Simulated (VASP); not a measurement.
# LiGe2Ru2 (I4/mmm) in VASP: single point with PBE

Aim: the single point of LiGe2Ru2 with PBE.

Program: VASP 6.6.1. These are calculated values, not measurements. Logs are shortened: lines on timing, memory, paths and dates and some standing lists are left out, and cuts for length are marked.

## 1. The cell of the first run

It takes space group I4/mmm (No. 139, tetragonal). Conventional cell: a = 3.974 Å, b = 3.974 Å, c = 9.231 Å, α = 90.00°, β = 90.00°, γ = 90.00°. Within 3.1 Å of Ge (site symmetry 4mm) lie 4 Ru at 2.30 Å and 1 Ge at 2.31 Å and 4 Li at 3.04 Å. Within 3.1 Å of Ru (site symmetry -4m2) lie 4 Ge at 2.30 Å and 4 Ru at 2.81 Å and 4 Li at 3.05 Å. Within 4.0 Å of Li (site symmetry 4/mmm) lie 10 Ge at 3.04 to 3.46 Å and 8 Ru at 3.05 Å and 4 Li at 3.97 Å.

## 2. Single point, PBE

INCAR

```
SYSTEM = LiGe2Ru2
  PREC = Accurate
  ENCUT = 750
  EDIFF = 1E-6
  ISMEAR = 1
  SIGMA = 0.225
  LREAL = .False.
  LASPH = .True.
  NELM = 120
  ALGO = Normal
  ISIF = 2
  LWAVE = .False.
  LCHARG = .True.
  GGA = PE
  LELF = .True.
  LVHAR = .True.
  NBANDS = 38
  GGA_COMPAT = .False.
```

KPOINTS

```
regular mesh
0
Gamma
  9 9 9
  0 0 0
```

POSCAR

```
LiGe2Ru2
1.0
    0.0000000000      3.9741740000      0.0000000000
    3.9741740000      0.0000000000      0.0000000000
    1.9870870000      1.9870870000     -4.6157350000
Ge Ru Li
2 2 1
Direct
    0.3750000000      0.3750000000      0.2500000000
    0.6250000000      0.6250000000      0.7500000000
    0.7500000000      0.2500000000      0.5000000000
    0.2500000000      0.7500000000      0.5000000000
    0.0000000000      0.0000000000      0.0000000000
```

Potentials or basis: VASP PAW PBE potentials, release 64 (Ge_d, Ru_pv, Li_sv).

Command:

```
cat potpaw_PBE.64/Ge_d/POTCAR potpaw_PBE.64/Ru_pv/POTCAR potpaw_PBE.64/Li_sv/POTCAR > POTCAR
mpirun -np 1 vasp_std > vasp.out
```

OUTCAR:

```text
SYSTEM = LiGe2Ru2
   PREC = Accurate
   ENCUT = 750
   EDIFF = 1E-6
   ISMEAR = 1
   LREAL = .False.
   LASPH = .True.
   NELM = 120
   ISIF = 2
   GGA = PE

 ion  position               nearest neighbor table
   1  0.375  0.375  0.250-   3 2.30   4 2.30   4 2.30   3 2.30   2 2.31
   2  0.625  0.625  0.750-   4 2.30   3 2.30   3 2.30   4 2.30   1 2.31
   3  0.750  0.250  0.500-   1 2.30   1 2.30   2 2.30   2 2.30   4 2.81   4 2.81   4 2.81   4 2.81

   4  0.250  0.750  0.500-   1 2.30   1 2.30   2 2.30   2 2.30   3 2.81   3 2.81   3 2.81   3 2.81

   5  0.000  0.000  0.000-

  LATTYP: Found a body centered tetragonal cell.
 ALAT       =     3.9741740000
 C/A-ratio  =     2.3228650784

  Lattice vectors:

 A1 = (  -1.9870870000,   1.9870870000,   4.6157350000)
 A2 = (   1.9870870000,  -1.9870870000,   4.6157350000)
 A3 = (   1.9870870000,   1.9870870000,  -4.6157350000)

Analysis of symmetry for initial positions (statically):
=====================================================================
 Subroutine PRICEL returns:
 Original cell was already a primitive cell.

 Routine SETGRP: Setting up the symmetry group for a
 body centered tetragonal supercell.

 Subroutine GETGRP returns: Found 16 space group operations
 (whereof 16 operations were pure point group operations)
 out of a pool of 16 trial point group operations.

The static configuration has the point symmetry D_4h.

Analysis of symmetry for dynamics (positions and initial velocities):
=====================================================================
 Subroutine PRICEL returns:
 Original cell was already a primitive cell.

 Routine SETGRP: Setting up the symmetry group for a
 body centered tetragonal supercell.

 Subroutine GETGRP returns: Found 16 space group operations
 (whereof 16 operations were pure point group operations)
 out of a pool of 16 trial point group operations.

The dynamic configuration has the point symmetry D_4h.

 Subroutine INISYM returns: Found 16 space group operations
 (whereof 16 operations are pure point group operations),
 and found     1 'primitive' translations

----------------------------------------------------------------------------------------

                                     Primitive cell

  volume of cell :      72.9012

  direct lattice vectors                    reciprocal lattice vectors
     0.000000000  3.974174000  0.000000000     0.000000000  0.251624614  0.108325110
     3.974174000  0.000000000  0.000000000     0.251624614  0.000000000  0.108325110
     1.987087000  1.987087000 -4.615735000     0.000000000  0.000000000 -0.216650219

  length of vectors
     3.974174000  3.974174000  5.403891106     0.273951229  0.273951229  0.216650219

  position of ions in fractional coordinates (direct lattice)
     0.375000000  0.375000000  0.250000000
     0.625000000  0.625000000  0.750000000
     0.750000000  0.250000000  0.500000000
     0.250000000  0.750000000  0.500000000
     0.000000000  0.000000000  0.000000000

  ion indices of the primitive-cell ions
   primitive index   ion index
                 1           1
                 2           2
                 3           3
                 4           4
                 5           5

----------------------------------------------------------------------------------------

 KPOINTS: regular mesh

Automatic generation of k-mesh.
 Grid dimensions read from file:
 generate k-points for:    9    9    9

 Generating k-lattice:

  Cartesian coordinates                     Fractional coordinates (reciprocal lattice)
     0.000000000  0.027958290  0.012036123     0.111111111  0.000000000  0.000000000
     0.027958290  0.000000000  0.012036123     0.000000000  0.111111111  0.000000000
     0.000000000  0.000000000 -0.024072247     0.000000000  0.000000000  0.111111111

  Length of vectors
     0.030439025  0.030439025  0.024072247

  Shift w.r.t. Gamma in fractional coordinates (k-lattice)
     0.000000000  0.000000000  0.000000000

 Subroutine IBZKPT returns following result:
 ===========================================

 Found     75 irreducible k-points:

 Following reciprocal coordinates:
            Coordinates               Weight
  0.000000  0.000000  0.000000      1.000000
  0.111111  0.000000  0.000000      8.000000
  0.222222  0.000000  0.000000      8.000000
  0.333333  0.000000  0.000000      8.000000
  0.444444  0.000000  0.000000      8.000000
  0.111111  0.111111  0.000000      8.000000
[... 16 lines left out ...]
 -0.333333  0.333333  0.000000      4.000000
  0.444444  0.444444  0.000000      8.000000
 [... further k-points ...]
   k-points           NKPTS =     75   k-points in BZ     NKDIM =     75   number of bands    NBANDS=     38
   number of dos      NEDOS =    301   number of ions     NIONS =      5
   total plane-waves  NPLWV =  62208
   dimension x,y,z NGX =    36 NGY =   36 NGZ =   48
   dimension x,y,z NGXF=    72 NGYF=   72 NGZF=   96
   ions per type =               2   2   1
   NGX,Y,Z   is equivalent  to a cutoff of  15.06, 15.06, 14.77 a.u.
   NGXF,Y,Z  is equivalent  to a cutoff of  30.12, 30.12, 29.53 a.u.
 SYSTEM =  LiGe2Ru2
   PREC   = accura    normal or accurate (medium, high low for compatibility)
   ISTART =      0    job   : 0-new  1-cont  2-samecut
   ICHARG =      2    charge: 1-file 2-atom 10-const
   ISPIN  =      1    spin polarized calculation?
   LNONCOLLINEAR =      F non collinear calculations
   LSORBIT =      F    spin-orbit coupling
   LASPH  =      T    aspherical Exc in radial PAW
   ENCUT  =  750.0 eV  55.12 Ry    7.42 a.u.   8.87  8.87 12.07*2*pi/ulx,y,z
   NELM   =    120;   NELMIN=  2; NELMDL= -5     # of ELM steps
   EDIFF  = 0.1E-05   stopping-criterion for ELM
   LREAL  =      F    real-space projection
   EDIFFG = 0.1E-04   stopping-criterion for IOM
   NSW    =      0    number of steps for IOM
   IBRION =     -1    ionic relax: 0-MD 1-quasi-New 2-CG
   NFREE  =      0    steps in history (QN), initial steepest desc. (CG)
   ISIF   =      2    stress and relaxation
   ISYM   =      2    0-nonsym 1-usesym 2-fastsym
   POTIM  = 0.5000    time-step for ionic-motion
   TEBEG  =    0.0;   TEEND  =   0.0 temperature during run
   PSTRESS=    0.0 pullay stress
   NELECT =      59.0000    total number of electrons
   NUPDOWN=      -1.0000    fix difference up-down
   EMIN   =  10.00;   EMAX   =-10.00  energy-range for DOS
   EFERMI =   0.00;   METHOD = LEGACY
   ISMEAR =     1;   SIGMA  =   0.23  broadening in eV -4-tet -1-fermi 0-gaus
   EFERMI_NEDOS =   21; number of points for ismear=-14 and -15
   IALGO  =     38    algorithm
   IMIX   =      4    mixing-type and parameters
     AMIX     =   0.40;   BMIX     =  1.00
     AMIX_MAG =   1.60;   BMIX_MAG =  1.00
  volume/ion in A,a.u.               =      14.58        98.39
  Fermi-wavevector in a.u.,A,eV,Ry     =   1.525623  2.883010 31.667917  2.327526
  Thomas-Fermi vector in A             =   2.633768
   LORBIT       =      0    0 simple, 1 ext, 2 COOP (PROOUT), +10 PAW based schemes
   GGA     = PE    functional components
   LHFCALC =     F    Hartree Fock is set to
   AEXX    =    0.0000 exact exchange contribution
   IVDW    =     0    specifies the selected vdW correction
   LEPSILON=     F    determine dielectric tensor
   LRPA    =     F    only Hartree local field effects (RPA)
 non-spin polarized calculation
 Methfessel and Paxton  Order N= 1 SIGMA  =   0.23
  energy-cutoff  :      750.00
  volume of cell :       72.90
 maximum number of plane-waves:      3422
   NGX = 17   NGY = 17   NGZ = 25

 number of electron      58.9999992 magnetization

 Free energy of the ion-electron system (eV)
  ---------------------------------------------------
  ext. energy  EPLUGINS =         0.00000000
  ---------------------------------------------------
  free energy    TOTEN  =       -28.92003121 eV

  energy without entropy =      -28.92165865  energy(sigma->0) =      -28.92057369

 E-fermi :   8.0260     XC(G=0): -11.8660

 val. band max:        8.0043655782   @ k =  -0.2222   0.1111   0.0000
 cond. band min:       8.0485130821   @ k =  -0.2222   0.0000   0.2222
 fundamental gap:      0.0441475038
 Fermi energy:         8.0259831760

 k-point     1 :       0.0000    0.0000    0.0000
  band No.  band energies     occupation
      1     -37.8115      2.00000
      2     -34.1578      2.00000
      3     -34.1578      2.00000
      4     -33.8052      2.00000
      5     -33.8052      2.00000
      6     -33.7749      2.00000
[... 30 lines left out ...]
     37      15.9189      0.00000
     38      16.6974      0.00000

 k-point     2 :       0.1111    0.0000    0.0000
  band No.  band energies     occupation
      1     -37.8115      2.00000
      2     -34.1485      2.00000
      3     -34.1474      2.00000
      4     -33.8172      2.00000
      5     -33.8161      2.00000
      6     -33.7720      2.00000
[... 30 lines left out ...]
     37      16.0917      0.00000
     38      16.3096      0.00000

 k-point     3 :       0.2222    0.0000    0.0000
  band No.  band energies     occupation
      1     -37.8114      2.00000
      2     -34.1212      2.00000
      3     -34.1174      2.00000
      4     -33.8513      2.00000
      5     -33.8473      2.00000
      6     -33.7639      2.00000
[... 30 lines left out ...]
     37      15.6263      0.00000
     38      16.2878      0.00000

 k-point     4 :       0.3333    0.0000    0.0000
  band No.  band energies     occupation
      1     -37.8114      2.00000
      2     -34.0782      2.00000
      3     -34.0711      2.00000
      4     -33.9021      2.00000
      5     -33.8949      2.00000
      6     -33.7517      2.00000
[... 30 lines left out ...]
     37      15.6946      0.00000
     38      16.2126      0.00000
[... 703 lines left out ...]
      4     -33.8168      2.00000
      5     -33.7855      2.00000
      6     -33.7312      2.00000
[... 30 lines left out ...]
     37      16.6634      0.00000
     38      17.2761      0.00000

 k-point    23 :      -0.3333    0.3333    0.0000
  band No.  band energies     occupation
      1     -37.8112      2.00000
      2     -34.1975      2.00000
      3     -34.1112      2.00000
      4     -33.8681      2.00000
      5     -33.7783      2.00000
      6     -33.7388      2.00000
[... 30 lines left out ...]
     37      16.7828      0.00000
     38      17.5653      0.00000

 k-point    24 :       0.4444    0.4444    0.0000
  band No.  band energies     occupation
      1     -37.8111      2.00000
      2     -34.2090      2.00000
      3     -34.1987      2.00000
      4     -33.7812      2.00000
      5     -33.7703      2.00000
      6     -33.7289      2.00000
[... 30 lines left out ...]
     37      16.2940      0.00000
     38      16.7974      0.00000

 [... further k-points ...]
[... 5 lines left out ...]
  --------------------------------------------------------------------------------------
  -------------------------------------------------------------------------------------
  Total       14.4997361     14.4997361     15.1070941      0.0000000     -0.0000000      0.0000000
  in kB      318.6662403    318.6662403    332.0143806      0.0000000     -0.0000000      0.0000000
  external PRESSURE =     323.1156204 kB  Pullay stress =       0.0000000 kB

 VOLUME and BASIS-vectors are now :
 -----------------------------------------------------------------------------
  energy-cutoff  :      750.00
  volume of cell :       72.90
      direct lattice vectors                 reciprocal lattice vectors
     0.000000000  3.974174000  0.000000000     0.000000000  0.251624614  0.108325110
     3.974174000  0.000000000  0.000000000     0.251624614  0.000000000  0.108325110
     1.987087000  1.987087000 -4.615735000     0.000000000  0.000000000 -0.216650219

 POSITION                                       TOTAL-FORCE (eV/Angst)
 -----------------------------------------------------------------------------------
      1.98709      1.98709     -1.15393        -0.000000     -0.000000      1.757656
      3.97417      3.97417     -3.46180        -0.000000     -0.000000     -1.757656
      1.98709      3.97417     -2.30787         0.000000      0.000000      0.000000
      3.97417      1.98709     -2.30787        -0.000000      0.000000     -0.000000
      0.00000      0.00000      0.00000        -0.000000     -0.000000     -0.000000
 -----------------------------------------------------------------------------------
    total drift:                               -0.000000      0.000000      0.000000

  FREE ENERGIE OF THE ION-ELECTRON SYSTEM (eV)
  ---------------------------------------------------
  free  energy   TOTEN  =       -28.9200312118 eV

  energy  without entropy=      -28.9216586498  energy(sigma->0) =      -28.92057369
```

It took 7.3 min on 1 thread of Intel Xeon 8259CL, shared host; peak memory 0.46 GiB.

What came out:

```
Free energy            : -28.9200 eV
Pressure               : 32.3 GPa
Largest force          : 1.758 eV/Å
Band gap on the k mesh : zero (an odd number of electrons rules out a gap without spin polarisation)
```

Forces on the atoms (eV/Å):
```
Ge   0.000  0.000  1.758
Ge   0.000  0.000 -1.758
Ru   0.000  0.000  0.000
Ru   0.000  0.000  0.000
Li   0.000  0.000  0.000
```

Stress tensor (GPa, compression positive):
```
31.87  0.00  0.00
 0.00 31.87  0.00
 0.00  0.00 33.20
```

Levels at points of the mesh, in eV from the Fermi level:
```
           k point  band 26  band 27  band 28  band 29  band 30  band 31  band 32  band 33  band 34  band 35
(0.00, 0.00, 0.00)    -1.13    -0.14     0.29     0.52     1.97     1.97     2.15     4.36     4.36     5.00
```

Caveat: the cell stands under pressure; forces of over 1 eV/Å act on the atoms, so gaps and moduli don't describe the material at rest.

The gap in the log of VASP goes by the Fermi energy; the results here count the filled bands.